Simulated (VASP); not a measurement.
# ZrB2 (P6/mmm) in VASP: notebook

The runs below take ZrB2 through single point, with r2SCAN+D3(BJ).

All numbers are computed with VASP 6.6.1; they aren't measurements. Logs are shortened: lines on timing, memory, paths and dates and some standing lists are left out, and cuts for length are marked.

## Step 1: The cell of the first run

Symmetry: P6/mmm, No. 191, hexagonal system. The conventional cell has a = 3.170 Å, b = 3.170 Å, c = 3.533 Å, α = 90.00°, β = 90.00°, γ = 120.00°. Zr (site symmetry 6/mmm) has 12 B at 2.54 Å and 8 Zr at 3.17 to 3.53 Å within 3.6 Å. B (site symmetry -6m2) has 3 B at 1.83 Å within 2.4 Å.

## Step 2: Single point, r2SCAN+D3(BJ)

Contents of POSCAR:

```
ZrB2
1.0
    3.1700000000      0.0000000000      0.0000000000
   -1.5850000000      2.7453005300      0.0000000000
    0.0000000000      0.0000000000      3.5330000000
Zr B
1 2
Direct
    0.0000000000      0.0000000000      0.0000000000
    0.3333330000      0.6666670000      0.5000000000
    0.6666670000      0.3333330000      0.5000000000
```

Contents of INCAR.step1:

```
PREC = Accurate
ENCUT = 550
ISMEAR = 0
SIGMA = 0.01
LREAL = False
LASPH = True
NELM = 120
NBANDS = 16
GGA = PE
ALGO = Normal
EDIFF = 1E-5
LWAVE = True
LCHARG = False
GGA_COMPAT = False
```

Contents of INCAR.step2:

```
PREC = Accurate
ENCUT = 550
EDIFF = 1E-6
ISMEAR = 0
SIGMA = 0.01
LREAL = False
LASPH = True
NELM = 120
ALGO = Normal
ISIF = 2
LWAVE = False
LCHARG = False
METAGGA = R2SCAN
LMIXTAU = True
IVDW = 12
VDW_S6 = 1.0
VDW_S8 = 0.78981345
VDW_A1 = 0.49484001
VDW_A2 = 5.73083694
NBANDS = 16
ISTART = 1
GGA_COMPAT = False
```

Contents of KPOINTS:

```
Automatic mesh
0
Gamma
  8 8 7
```

Potentials or basis: VASP PAW PBE potentials, release 64 (Zr_sv, B).

Started as:

```sh
cat potpaw_PBE.64/Zr_sv/POTCAR potpaw_PBE.64/B/POTCAR > POTCAR
cp INCAR.step1 INCAR
mpirun -np 1 vasp_std > vasp.out
cp INCAR.step2 INCAR
mpirun -np 1 vasp_std > vasp.out
```

OUTCAR:

```text
PREC = Accurate
   ENCUT = 550
   EDIFF = 1E-6
   ISMEAR = 0
   LREAL = False
   LASPH = True
   NELM = 120
   ISIF = 2
   METAGGA = R2SCAN
   IVDW = 12
   ISTART = 1
 IVDW          = 12

 ion  position               nearest neighbor table
   1  0.000  0.000  0.000-   2 2.54   3 2.54   2 2.54   3 2.54   3 2.54   3 2.54   2 2.54   2 2.54
                             3 2.54   3 2.54   2 2.54   2 2.54
   2  0.333  0.667  0.500-   3 1.83   3 1.83   3 1.83   1 2.54   1 2.54   1 2.54   1 2.54   1 2.54
                             1 2.54
   3  0.667  0.333  0.500-   2 1.83   2 1.83   2 1.83   1 2.54   1 2.54   1 2.54   1 2.54   1 2.54
                             1 2.54

  LATTYP: Found a hexagonal cell.
 ALAT       =     3.1700000000
 C/A-ratio  =     1.1145110410

  Lattice vectors:

 A1 = (   3.1700000000,   0.0000000000,   0.0000000000)
 A2 = (  -1.5850000000,   2.7453005300,   0.0000000000)
 A3 = (   0.0000000000,   0.0000000000,   3.5330000000)

Analysis of symmetry for initial positions (statically):
=====================================================================
 Subroutine PRICEL returns:
 Original cell was already a primitive cell.

 Routine SETGRP: Setting up the symmetry group for a
 hexagonal supercell.

 Subroutine GETGRP returns: Found 24 space group operations
 (whereof 24 operations were pure point group operations)
 out of a pool of 24 trial point group operations.

The static configuration has the point symmetry D_6h.

Analysis of symmetry for dynamics (positions and initial velocities):
=====================================================================
 Subroutine PRICEL returns:
 Original cell was already a primitive cell.

 Routine SETGRP: Setting up the symmetry group for a
 hexagonal supercell.

 Subroutine GETGRP returns: Found 24 space group operations
 (whereof 24 operations were pure point group operations)
 out of a pool of 24 trial point group operations.

The dynamic configuration has the point symmetry D_6h.

 Subroutine INISYM returns: Found 24 space group operations
 (whereof 24 operations are pure point group operations),
 and found     1 'primitive' translations

----------------------------------------------------------------------------------------

                                     Primitive cell

  volume of cell :      30.7463

[... 89 lines left out ...]
   NELM   =    120;   NELMIN=  2; NELMDL=  0     # of ELM steps
   EDIFF  = 0.1E-05   stopping-criterion for ELM
   LREAL  =      F    real-space projection
   EDIFFG = 0.1E-04   stopping-criterion for IOM
   NSW    =      0    number of steps for IOM
   IBRION =     -1    ionic relax: 0-MD 1-quasi-New 2-CG
   NFREE  =      0    steps in history (QN), initial steepest desc. (CG)
   ISIF   =      2    stress and relaxation
   ISYM   =      2    0-nonsym 1-usesym 2-fastsym
   POTIM  = 0.5000    time-step for ionic-motion
   TEBEG  =    0.0;   TEEND  =   0.0 temperature during run
   PSTRESS=    0.0 pullay stress
   NELECT =      18.0000    total number of electrons
   NUPDOWN=      -1.0000    fix difference up-down
   EMIN   =  10.00;   EMAX   =-10.00  energy-range for DOS
   EFERMI =   0.00;   METHOD = LEGACY
   ISMEAR =     0;   SIGMA  =   0.01  broadening in eV -4-tet -1-fermi 0-gaus
   EFERMI_NEDOS =   21; number of points for ismear=-14 and -15
   IALGO  =     38    algorithm
   IMIX   =      4    mixing-type and parameters
     AMIX     =   0.40;   BMIX     =  1.00
     AMIX_MAG =   1.60;   BMIX_MAG =  1.00
  volume/ion in A,a.u.               =      10.25        69.16
  Fermi-wavevector in a.u.,A,eV,Ry     =   1.369519  2.588016 25.518847  1.875582
  Thomas-Fermi vector in A             =   2.495387
   LORBIT       =      0    0 simple, 1 ext, 2 COOP (PROOUT), +10 PAW based schemes
   METAGGA = R2SCAN    functional components
   LHFCALC =     F    Hartree Fock is set to
   AEXX    =    0.0000 exact exchange contribution
   IVDW    =    12    specifies the selected vdW correction
   LEPSILON=     F    determine dielectric tensor
   LRPA    =     F    only Hartree local field effects (RPA)
 non-spin polarized calculation
 Gauss-broadening in eV      SIGMA  =   0.01
  energy-cutoff  :      550.00
  volume of cell :       30.75
 maximum number of plane-waves:       920
   NGX = 13   NGY = 13   NGZ = 13

 number of electron      18.0000000 magnetization

 Free energy of the ion-electron system (eV)
  ---------------------------------------------------
  ext. energy  EPLUGINS =         0.00000000
  ---------------------------------------------------
  free energy    TOTEN  =       -40.63430506 eV

  energy without entropy =      -40.63416732  energy(sigma->0) =      -40.63423619

 E-fermi :  10.8363     XC(G=0): -13.3750

 val. band max:       10.4558967551   @ k =   0.1250   0.0000   0.4286
 cond. band min:      10.8393120995   @ k =   0.3750   0.1250   0.0000
 fundamental gap:      0.3834153445
 Fermi energy:        10.8362663976

 k-point     1 :       0.0000    0.0000    0.0000
  band No.  band energies     occupation
      1     -39.7584      2.00000
      2     -17.2578      2.00000
      3     -16.6781      2.00000
      4     -16.6781      2.00000
      5      -2.9956      2.00000
      6       7.8587      2.00000
[... 433 lines left out ...]
      3     -17.2934      2.00000
      4     -16.8441      2.00000
      5      -0.2185      2.00000
      6       3.1339      2.00000
[... 8 lines left out ...]
     15      19.4847      0.00000
     16      22.8225      0.00000

 [... further k-points ...]

------------------------ aborting loop because EDIFF is reached ----------------------------------------

 Edisp (eV)   -0.55139

 E8    (eV) :    -0.1923

  FORCE on cell =-STRESS in cart. coord.  units (eV):
  Direction    XX          YY          ZZ          XY          YZ          ZX
  --------------------------------------------------------------------------------------
  -------------------------------------------------------------------------------------
  Total      -0.50518    -0.50518    -0.19322     0.00000     0.00000     0.00000
  in kB     -26.32472   -26.32472   -10.06870     0.00000     0.00000     0.00000
  external pressure =      -20.91 kB  Pullay stress =        0.00 kB

 VOLUME and BASIS-vectors are now :
 -----------------------------------------------------------------------------
  energy-cutoff  :      550.00
  volume of cell :       30.75
      direct lattice vectors                 reciprocal lattice vectors
     3.170000000  0.000000000  0.000000000     0.315457413  0.182129422  0.000000000
    -1.585000000  2.745300530  0.000000000     0.000000000  0.364258845  0.000000000
     0.000000000  0.000000000  3.533000000     0.000000000  0.000000000  0.283045570

 POSITION                                       TOTAL-FORCE (eV/Angst)
 -----------------------------------------------------------------------------------
      0.00000      0.00000      0.00000         0.000000      0.000000      0.000000
     -0.00000      1.83020      1.76650        -0.000000      0.000000      0.000000
      1.58500      0.91510      1.76650         0.000000      0.000000     -0.000000
 -----------------------------------------------------------------------------------
    total drift:                                0.000000     -0.000000      0.000000

  FREE ENERGIE OF THE ION-ELECTRON SYSTEM (eV)
  ---------------------------------------------------
  free  energy   TOTEN  =       -41.1856980566 eV

  energy  without entropy=      -41.1855603224  energy(sigma->0) =      -41.18562919
```

OUTCAR.step1:

```text
PREC = Accurate
   ENCUT = 550
   ISMEAR = 0
   LREAL = False
   LASPH = True
[... 684 lines left out ...]
      0.00000      0.00000      0.00000        -0.000000     -0.000000      0.000000
     -0.00000      1.83020      1.76650         0.000000     -0.000000      0.000000
      1.58500      0.91510      1.76650        -0.000000      0.000000     -0.000000
 -----------------------------------------------------------------------------------
    total drift:                                0.000000      0.000000      0.000000

  FREE ENERGIE OF THE ION-ELECTRON SYSTEM (eV)
  ---------------------------------------------------
  free  energy   TOTEN  =       -24.9765603046 eV

  energy  without entropy=      -24.9764225704  energy(sigma->0) =      -24.97649144
```

OSZICAR.step1:

```text
N       E                     dE             d eps       ncg     rms          rms(c)
DAV:   1     0.109030733345E+03    0.10903E+03   -0.10005E+04  1280   0.116E+03
DAV:   2    -0.231225867917E+02   -0.13215E+03   -0.12674E+03  1664   0.299E+02
DAV:   3    -0.276023561440E+02   -0.44798E+01   -0.44639E+01  1928   0.481E+01
DAV:   4    -0.276642896913E+02   -0.61934E-01   -0.61918E-01  1592   0.515E+00
DAV:   5    -0.276654112526E+02   -0.11216E-02   -0.11215E-02  1888   0.508E-01    0.215E+01
DAV:   6    -0.250209623235E+02    0.26444E+01   -0.59292E+00  1632   0.161E+01    0.867E+00
DAV:   7    -0.249776512403E+02    0.43311E-01   -0.60603E-01  1728   0.489E+00    0.319E+00
DAV:   8    -0.249801718733E+02   -0.25206E-02   -0.90823E-02  1528   0.241E+00    0.408E-01
DAV:   9    -0.249768275754E+02    0.33443E-02   -0.17311E-02  1576   0.970E-01    0.208E-01
DAV:  10    -0.249765518025E+02    0.27577E-03   -0.15760E-03  1536   0.363E-01    0.355E-02
DAV:  11    -0.249765603046E+02   -0.85021E-05   -0.52921E-05  1560   0.699E-02
   1 F= -.24976560E+02 E0= -.24976491E+02  d E =-.137734E-03
```

It took 60 s on 1 thread of Intel Xeon 8481C, shared host; peak memory 0.17 GiB.

Results:

```
Free energy                : -41.1857 eV
Pressure                   : -2.1 GPa
Band gap on the k mesh     : zero (bands 9 and 10 overlap by 0.32 eV)
Dispersion energy per atom : -0.184 eV
```

Levels at points of the mesh, in eV from the Fermi level:
```
           k point  band 6  band 7  band 8  band 9  band 10  band 11  band 12  band 13
(0.00, 0.00, 0.00)   -2.98   -2.98   -2.86   -2.80     3.42     3.42     4.25     4.25
(0.50, 0.00, 0.00)   -9.43   -4.33   -3.49   -2.98     2.10     2.25     4.96     5.06
```

Caveat: the PAW data sets were made with another functional, which shifts forces and pressure a little.

## Step 3: Single point, r2SCAN+D3(BJ)

POSCAR is that of step 2.

Contents of INCAR.step1:

```
SYSTEM = ZrB2
  ALGO = Normal
  EDIFF = 1E-5
  ENCUT = 550
  GGA = PE
  GGA_COMPAT = .False.
  ISMEAR = 0
  LASPH = .True.
  LCHARG = .False.
  LREAL = .False.
  LWAVE = .True.
  NBANDS = 16
  NELM = 120
  PREC = Accurate
  SIGMA = 0.01
```

Contents of INCAR.step2:

```
SYSTEM = ZrB2
  ALGO = Normal
  EDIFF = 1E-6
  ENCUT = 550
  GGA_COMPAT = .False.
  ISIF = 2
  ISMEAR = 0
  ISTART = 1
  IVDW = 12
  LASPH = .True.
  LCHARG = .False.
  LMIXTAU = .True.
  LREAL = .False.
  LWAVE = .False.
  METAGGA = R2SCAN
  NBANDS = 16
  NELM = 120
  PREC = Accurate
  SIGMA = 0.01
  VDW_A1 = 0.49484001
  VDW_A2 = 5.73083694
  VDW_S6 = 1.0
  VDW_S8 = 0.78981345
```

Contents of KPOINTS:

```
k-points
0
Gamma
  8 8 7
  0 0 0
```

Potentials or basis: VASP PAW PBE potentials, release 64 (Zr_sv, B).

Started as:

```sh
cat potpaw_PBE.64/Zr_sv/POTCAR potpaw_PBE.64/B/POTCAR > POTCAR
cp INCAR.step1 INCAR
mpirun -np 1 vasp_std > vasp.out
cp INCAR.step2 INCAR
mpirun -np 1 vasp_std > vasp.out
```

OUTCAR:

```text
SYSTEM = ZrB2
   EDIFF = 1E-6
   ENCUT = 550
   ISIF = 2
   ISMEAR = 0
   ISTART = 1
   IVDW = 12
   LASPH = .True.
   LREAL = .False.
   METAGGA = R2SCAN
   NELM = 120
   PREC = Accurate
 IVDW          = 12

 ion  position               nearest neighbor table
   1  0.000  0.000  0.000-   2 2.54   3 2.54   2 2.54   3 2.54   3 2.54   3 2.54   2 2.54   2 2.54
                             3 2.54   3 2.54   2 2.54   2 2.54
   2  0.333  0.667  0.500-   3 1.83   3 1.83   3 1.83   1 2.54   1 2.54   1 2.54   1 2.54   1 2.54
                             1 2.54
   3  0.667  0.333  0.500-   2 1.83   2 1.83   2 1.83   1 2.54   1 2.54   1 2.54   1 2.54   1 2.54
                             1 2.54

  LATTYP: Found a hexagonal cell.
 ALAT       =     3.1700000000
 C/A-ratio  =     1.1145110410

  Lattice vectors:

 A1 = (   3.1700000000,   0.0000000000,   0.0000000000)
 A2 = (  -1.5850000000,   2.7453005300,   0.0000000000)
 A3 = (   0.0000000000,   0.0000000000,   3.5330000000)

Analysis of symmetry for initial positions (statically):
=====================================================================
 Subroutine PRICEL returns:
 Original cell was already a primitive cell.

 Routine SETGRP: Setting up the symmetry group for a
 hexagonal supercell.

 Subroutine GETGRP returns: Found 24 space group operations
 (whereof 24 operations were pure point group operations)
 out of a pool of 24 trial point group operations.

The static configuration has the point symmetry D_6h.

Analysis of symmetry for dynamics (positions and initial velocities):
=====================================================================
 Subroutine PRICEL returns:
 Original cell was already a primitive cell.

 Routine SETGRP: Setting up the symmetry group for a
 hexagonal supercell.

 Subroutine GETGRP returns: Found 24 space group operations
 (whereof 24 operations were pure point group operations)
 out of a pool of 24 trial point group operations.

[... 122 lines left out ...]
     AMIX_MAG =   1.60;   BMIX_MAG =  1.00
  volume/ion in A,a.u.               =      10.25        69.16
  Fermi-wavevector in a.u.,A,eV,Ry     =   1.369519  2.588016 25.518847  1.875582
  Thomas-Fermi vector in A             =   2.495387
   LORBIT       =      0    0 simple, 1 ext, 2 COOP (PROOUT), +10 PAW based schemes
   METAGGA = R2SCAN    functional components
   LHFCALC =     F    Hartree Fock is set to
   AEXX    =    0.0000 exact exchange contribution
   IVDW    =    12    specifies the selected vdW correction
   LEPSILON=     F    determine dielectric tensor
   LRPA    =     F    only Hartree local field effects (RPA)
 non-spin polarized calculation
 Gauss-broadening in eV      SIGMA  =   0.01
  energy-cutoff  :      550.00
  volume of cell :       30.75
 maximum number of plane-waves:       920
   NGX = 13   NGY = 13   NGZ = 13

 number of electron      18.0000000 magnetization

 Free energy of the ion-electron system (eV)
  ---------------------------------------------------
  ext. energy  EPLUGINS =         0.00000000
  ---------------------------------------------------
  free energy    TOTEN  =       -40.63430506 eV

  energy without entropy =      -40.63416732  energy(sigma->0) =      -40.63423619

 E-fermi :  10.8363     XC(G=0): -13.3750

 val. band max:       10.4558967551   @ k =   0.1250   0.0000   0.4286
 cond. band min:      10.8393120995   @ k =   0.3750   0.1250   0.0000
 fundamental gap:      0.3834153445
 Fermi energy:        10.8362663976

 k-point     1 :       0.0000    0.0000    0.0000
  band No.  band energies     occupation
      1     -39.7584      2.00000
      2     -17.2578      2.00000
      3     -16.6781      2.00000
      4     -16.6781      2.00000
      5      -2.9956      2.00000
      6       7.8587      2.00000
[... 433 lines left out ...]
      3     -17.2934      2.00000
      4     -16.8441      2.00000
      5      -0.2185      2.00000
      6       3.1339      2.00000
[... 8 lines left out ...]
     15      19.4847      0.00000
     16      22.8225      0.00000

 [... further k-points ...]

------------------------ aborting loop because EDIFF is reached ----------------------------------------

 Edisp (eV)   -0.55139

 E8    (eV) :    -0.1923

  FORCE on cell =-STRESS in cart. coord.  units (eV):
  Direction    XX          YY          ZZ          XY          YZ          ZX
  --------------------------------------------------------------------------------------
  -------------------------------------------------------------------------------------
  Total      -0.50518    -0.50518    -0.19322     0.00000     0.00000     0.00000
  in kB     -26.32472   -26.32472   -10.06870     0.00000     0.00000     0.00000
  external pressure =      -20.91 kB  Pullay stress =        0.00 kB

 VOLUME and BASIS-vectors are now :
 -----------------------------------------------------------------------------
  energy-cutoff  :      550.00
  volume of cell :       30.75
      direct lattice vectors                 reciprocal lattice vectors
     3.170000000  0.000000000  0.000000000     0.315457413  0.182129422  0.000000000
    -1.585000000  2.745300530  0.000000000     0.000000000  0.364258845  0.000000000
     0.000000000  0.000000000  3.533000000     0.000000000  0.000000000  0.283045570

 POSITION                                       TOTAL-FORCE (eV/Angst)
 -----------------------------------------------------------------------------------
      0.00000      0.00000      0.00000         0.000000      0.000000      0.000000
     -0.00000      1.83020      1.76650        -0.000000      0.000000      0.000000
      1.58500      0.91510      1.76650         0.000000      0.000000     -0.000000
 -----------------------------------------------------------------------------------
    total drift:                                0.000000     -0.000000      0.000000

  FREE ENERGIE OF THE ION-ELECTRON SYSTEM (eV)
  ---------------------------------------------------
  free  energy   TOTEN  =       -41.1856980566 eV

  energy  without entropy=      -41.1855603224  energy(sigma->0) =      -41.18562919
```

It took 75 s on 1 thread of Intel Xeon 8481C, shared host; peak memory 0.17 GiB.

Results:

| Quantity | Value |
| --- | --- |
| Free energy | -41.1857 eV |
| Pressure | -2.1 GPa |
| Band gap on the k mesh | zero (bands 9 and 10 overlap by 0.32 eV) |
| Dispersion energy per atom | -0.184 eV |

Stress tensor (GPa, compression positive):
```
-2.63  0.00  0.00
 0.00 -2.63  0.00
 0.00  0.00 -1.01
```

Levels at points of the mesh, in eV from the Fermi level:
```tsv
k point	band 6	band 7	band 8	band 9	band 10	band 11	band 12	band 13
(0.00, 0.00, 0.00)	-2.98	-2.98	-2.86	-2.80	3.42	3.42	4.25	4.25
(0.50, 0.00, 0.00)	-9.43	-4.33	-3.49	-2.98	2.10	2.25	4.96	5.06
```

Caveat: the PAW data sets were made with another functional, which shifts forces and pressure a little.

The gap in the log of VASP goes by the Fermi energy; the results here count the filled bands.